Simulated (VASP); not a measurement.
# PtSe2 in VASP: a series of runs

The runs below take PtSe2 through single point, with PBE+D3(BJ).

Program: VASP 6.6.1. These are calculated values, not measurements. Logs are shortened: lines on timing, memory, paths and dates and some standing lists are left out, and cuts for length are marked.

## 1. The cell of the first run

The cell holds a slab with vacuum, 3 atoms: a = 3.644 Å, b = 3.644 Å, c = 32.000 Å, α = 90.00°, β = 90.00°, γ = 120.00°.

## 2. Single point, PBE+D3(BJ)

INCAR reads:

```
SYSTEM = PtSe2
ALGO     = Normal         ! electronic algorithm
DIPOL    = 0.5 0.5 0.500
EDIFF    = 1E-6           ! SCF threshold, eV
ENCUT    = 400            ! plane-wave cutoff, eV
GGA      = PE             ! functional
GGA_COMPAT= .FALSE.      
IDIPOL   = 3            
ISIF     = 2              ! what is computed and relaxed
ISMEAR   = 0              ! smearing method
IVDW     = 12             ! dispersion correction
LASPH    = .TRUE.         ! aspherical terms in the spheres
LCHARG   = .FALSE.        ! write CHGCAR
LDIPOL   = .TRUE.       
LREAL    = .FALSE.        ! projectors in reciprocal space
LWAVE    = .FALSE.        ! write WAVECAR
NBANDS   = 18             ! bands
NELM     = 120            ! most SCF steps
NELMDL   = -8           
PREC     = Accurate       ! precision mode
SIGMA    = 0.02           ! smearing width, eV
```

KPOINTS reads:

```
k-points
0
G
  9 9 1
  0 0 0
```

POSCAR reads:

```
PtSe2
1.0
    3.6440000000      0.0000000000      0.0000000000
   -1.8220000000      3.1557965714      0.0000000000
    0.0000000000      0.0000000000     32.0000000000
Pt Se
1 2
Direct
    0.0000000000      0.0000000000      0.5000000000
    0.3333333333      0.6666666667      0.5396093750
    0.6666666667      0.3333333333      0.4603906250
```

Potentials or basis: VASP PAW PBE potentials, release 64 (Pt, Se).

The run is started by

```sh
> cat potpaw_PBE.64/Pt/POTCAR potpaw_PBE.64/Se/POTCAR > POTCAR
> mpirun -np 1 vasp_std > vasp.out
```

OUTCAR:

```text
SYSTEM = PtSe2
   EDIFF = 1E-6
   ENCUT = 400
   GGA = PE
   ISIF = 2
   ISMEAR = 0
   IVDW = 12
   LASPH = .TRUE.
   LREAL = .FALSE.
   NELM = 120
   NELMDL = -8
   PREC = Accurate
 IVDW          = 12

 ion  position               nearest neighbor table
   1  0.000  0.000  0.500-   2 2.46   3 2.46   3 2.46   2 2.46   3 2.46   2 2.46
   2  0.333  0.667  0.540-   1 2.46   1 2.46   1 2.46
   3  0.667  0.333  0.460-   1 2.46   1 2.46   1 2.46

  LATTYP: Found a hexagonal cell.
 ALAT       =     3.6440000000
 C/A-ratio  =     8.7815587267

  Lattice vectors:

 A1 = (   3.6440000000,   0.0000000000,   0.0000000000)
 A2 = (  -1.8220000000,   3.1557965714,   0.0000000000)
 A3 = (   0.0000000000,   0.0000000000,  32.0000000000)

Analysis of symmetry for initial positions (statically):
=====================================================================
 Subroutine PRICEL returns:
 Original cell was already a primitive cell.

 Routine SETGRP: Setting up the symmetry group for a
 hexagonal supercell.

 Subroutine GETGRP returns: Found 12 space group operations
 (whereof 12 operations were pure point group operations)
 out of a pool of 24 trial point group operations.

The static configuration has the point symmetry D_3d.

Analysis of symmetry for dynamics (positions and initial velocities):
=====================================================================
 Subroutine PRICEL returns:
 Original cell was already a primitive cell.

 Routine SETGRP: Setting up the symmetry group for a
 hexagonal supercell.

 Subroutine GETGRP returns: Found 12 space group operations
 (whereof 12 operations were pure point group operations)
 out of a pool of 24 trial point group operations.

The dynamic configuration has the point symmetry D_3d.

 Subroutine INISYM returns: Found 12 space group operations
 (whereof 12 operations are pure point group operations),
 and found     1 'primitive' translations

----------------------------------------------------------------------------------------

                                     Primitive cell

  volume of cell :     367.9911

  direct lattice vectors                    reciprocal lattice vectors
     3.644000000  0.000000000  0.000000000     0.274423710  0.158438603  0.000000000
    -1.822000000  3.155796571  0.000000000     0.000000000  0.316877206  0.000000000
     0.000000000  0.000000000 32.000000000     0.000000000  0.000000000  0.031250000

  length of vectors
     3.644000000  3.644000000 32.000000000     0.316877206  0.316877206  0.031250000

  position of ions in fractional coordinates (direct lattice)
[... 78 lines left out ...]
   PSTRESS=    0.0 pullay stress
   NELECT =      22.0000    total number of electrons
   NUPDOWN=      -1.0000    fix difference up-down
   EMIN   =  10.00;   EMAX   =-10.00  energy-range for DOS
   EFERMI =   0.00;   METHOD = LEGACY
   ISMEAR =     0;   SIGMA  =   0.02  broadening in eV -4-tet -1-fermi 0-gaus
   EFERMI_NEDOS =   21; number of points for ismear=-14 and -15
   IALGO  =     38    algorithm
   IMIX   =      4    mixing-type and parameters
     AMIX     =   0.40;   BMIX     =  1.00
     AMIX_MAG =   1.60;   BMIX_MAG =  1.00
  volume/ion in A,a.u.               =     122.66       827.78
  Fermi-wavevector in a.u.,A,eV,Ry     =   0.640133  1.209675  5.575256  0.409770
  Thomas-Fermi vector in A             =   1.706039
   LORBIT       =      0    0 simple, 1 ext, 2 COOP (PROOUT), +10 PAW based schemes
   GGA     = PE    functional components
   LHFCALC =     F    Hartree Fock is set to
   AEXX    =    0.0000 exact exchange contribution
   IVDW    =    12    specifies the selected vdW correction
   LEPSILON=     F    determine dielectric tensor
   LRPA    =     F    only Hartree local field effects (RPA)
 non-spin polarized calculation
 Gauss-broadening in eV      SIGMA  =   0.02
  energy-cutoff  :      400.00
  volume of cell :      367.99
 maximum number of plane-waves:      6727
 NGX is ok and might be reduce to    24
   NGX = 11   NGY = 11   NGZ =105

 dipolmoment           0.000000      0.000000      0.000000 electrons x Angstroem

 number of electron      22.0000000 magnetization

 dipolmoment           0.000000      0.000000     -0.000000 electrons x Angstroem

 Free energy of the ion-electron system (eV)
  ---------------------------------------------------
  ext. energy  EPLUGINS =         0.00000000
  ---------------------------------------------------
  free energy    TOTEN  =       -14.11444911 eV

  energy without entropy =      -14.11444911  energy(sigma->0) =      -14.11444911

 E-fermi :  -3.7267     XC(G=0):  -2.1505

 val. band max:       -3.8274577590   @ k =   0.0000   0.0000   0.0000
 cond. band min:      -2.3342243549   @ k =   0.2222   0.0000   0.0000
 fundamental gap:      1.4932334040
 Fermi energy:        -3.7267017511

 k-point     1 :       0.0000    0.0000    0.0000
  band No.  band energies     occupation
      1     -18.3889      2.00000
      2     -16.2214      2.00000
      3      -9.4626      2.00000
      4      -9.4626      2.00000
      5      -9.3210      2.00000
      6      -7.0124      2.00000
[... 229 lines left out ...]
      5      -9.2033      2.00000
      6      -7.5224      2.00000
[... 10 lines left out ...]
     17       5.0559      0.00000
     18       5.3267      0.00000

------------------------ aborting loop because EDIFF is reached ----------------------------------------

 vacuum level on the upper side and lower side of the slab       (xc-potential included)        -0.115        -0.115

 Edisp (eV)   -0.93673

 E8    (eV) :    -0.4302

  FORCE on cell =-STRESS in cart. coord.  units (eV):
  Direction    XX          YY          ZZ          XY          YZ          ZX
  --------------------------------------------------------------------------------------
  -------------------------------------------------------------------------------------
  Total       3.88452     3.88452     3.09669    -0.00000    -0.00000     0.00000
  in kB      16.91262    16.91262    13.48253    -0.00000    -0.00000     0.00000
  external pressure =       15.77 kB  Pullay stress =        0.00 kB

 VOLUME and BASIS-vectors are now :
 -----------------------------------------------------------------------------
  energy-cutoff  :      400.00
  volume of cell :      367.99
      direct lattice vectors                 reciprocal lattice vectors
     3.644000000  0.000000000  0.000000000     0.274423710  0.158438603  0.000000000
    -1.822000000  3.155796571  0.000000000     0.000000000  0.316877206  0.000000000
     0.000000000  0.000000000 32.000000000     0.000000000  0.000000000  0.031250000

 POSITION                                       TOTAL-FORCE (eV/Angst)
 -----------------------------------------------------------------------------------
      0.00000      0.00000     16.00000        -0.000000      0.000000      0.000000
     -0.00000      2.10386     17.26750        -0.000000      0.000000      1.231356
      1.82200      1.05193     14.73250         0.000000      0.000000     -1.231356
 -----------------------------------------------------------------------------------
    total drift:                               -0.000000      0.000000      0.000000

  FREE ENERGIE OF THE ION-ELECTRON SYSTEM (eV)
  ---------------------------------------------------
  free  energy   TOTEN  =       -15.0511834056 eV

  energy  without entropy=      -15.0511834056  energy(sigma->0) =      -15.05118341

 vacuum level on the upper side and lower side of the slab         1.797         1.797
```

stdout:

```text
POSCAR found type information on POSCAR PtSe
 POSCAR found :  2 types and       3 ions
 scaLAPACK will be used
 LDA part: xc-table for (Slater+PW92), standard interpolation
 POSCAR, INCAR and KPOINTS ok, starting setup
 FFT: planning ... GRIDC
 FFT: planning ... GRID_SOFT
 FFT: planning ... GRID
 WAVECAR not read
 entering main loop
```

It took 85 s on 1 thread of Intel Xeon 8481C, shared host; peak memory 0.34 GiB.

What came out:

```
Free energy                : -15.0512 eV
Largest force              : 1.231 eV/Å
Band gap on the k mesh     : 1.49 eV (least direct gap 1.64 eV)
Dispersion energy per atom : -0.312 eV
```

Forces in eV/Å, atoms in the order of the input:
```
Pt   0.000  0.000  0.000
Se   0.000  0.000  1.231
Se   0.000  0.000 -1.231
```

Levels at points of the mesh, in eV from the valence-band top:
```csv
k point,band 7,band 8,band 9,band 10,band 11,band 12,band 13,band 14,band 15,band 16
"(0.00, 0.00, 0.00)",-3.18,-1.24,-0.68,0.00,0.00,3.31,3.31,4.69,5.12,5.64
```

Caveat: spin-orbit coupling is left out, which moves the levels of the heavy elements.

## 3. Single point, PBE+D3(BJ)

This run uses another cell than the first one.

INCAR reads:

```
PREC = Accurate
ENCUT = 400
EDIFF = 1E-6
ISMEAR = 0
SIGMA = 0.02
LREAL = F
LASPH = T
NELM = 120
ALGO = Normal
ISIF = 2
LWAVE = F
LCHARG = F
LDIPOL = T
IDIPOL = 3
DIPOL = 0.5 0.5 0.500
GGA = PE
IVDW = 12
NBANDS = 18
GGA_COMPAT = F
NELMDL = -8
```

KPOINTS reads:

```
regular mesh
0
Gamma
  9 9 1
```

POSCAR reads:

```
PtSe2
1.0
    3.7060000000      0.0000000000      0.0000000000
   -1.8530000000      3.2094901464      0.0000000000
    0.0000000000      0.0000000000     32.0000000000
Pt Se
1 2
Direct
    0.0000000000      0.0000000000      0.5000000000
    0.3333333333      0.6666666667      0.5405156250
    0.6666666667      0.3333333333      0.4594843750
```

Potentials or basis: VASP PAW PBE potentials, release 64 (Pt, Se).

The run is started by

```sh
> cat potpaw_PBE.64/Pt/POTCAR potpaw_PBE.64/Se/POTCAR > POTCAR
> mpirun -np 1 vasp_std > vasp.out
```

It took 89 s on 1 thread of Intel Xeon 8481C, shared host; peak memory 0.34 GiB.

The run converged. Its results:

```yaml
Free_energy: -15.1730 eV
Largest_force: 0.345 eV/Å
Band_gap_on_the_k_mesh: 1.42 eV (least direct gap 1.56 eV)
Dispersion_energy_per_atom: -0.300 eV
```

Forces in eV/Å, atoms in the order of the input:
```
Pt   0.000  0.000  0.000
Se   0.000  0.000  0.345
Se   0.000  0.000 -0.345
```

Levels at points of the mesh, in eV from the valence-band top:
```
           k point  band 7  band 8  band 9  band 10  band 11  band 12  band 13  band 14  band 15  band 16
(0.00, 0.00, 0.00)   -2.92   -1.22   -0.61     0.00     0.00     3.07     3.07     4.59     5.21     5.62
```

Caveat: spin-orbit coupling is left out, which moves the levels of the heavy elements.
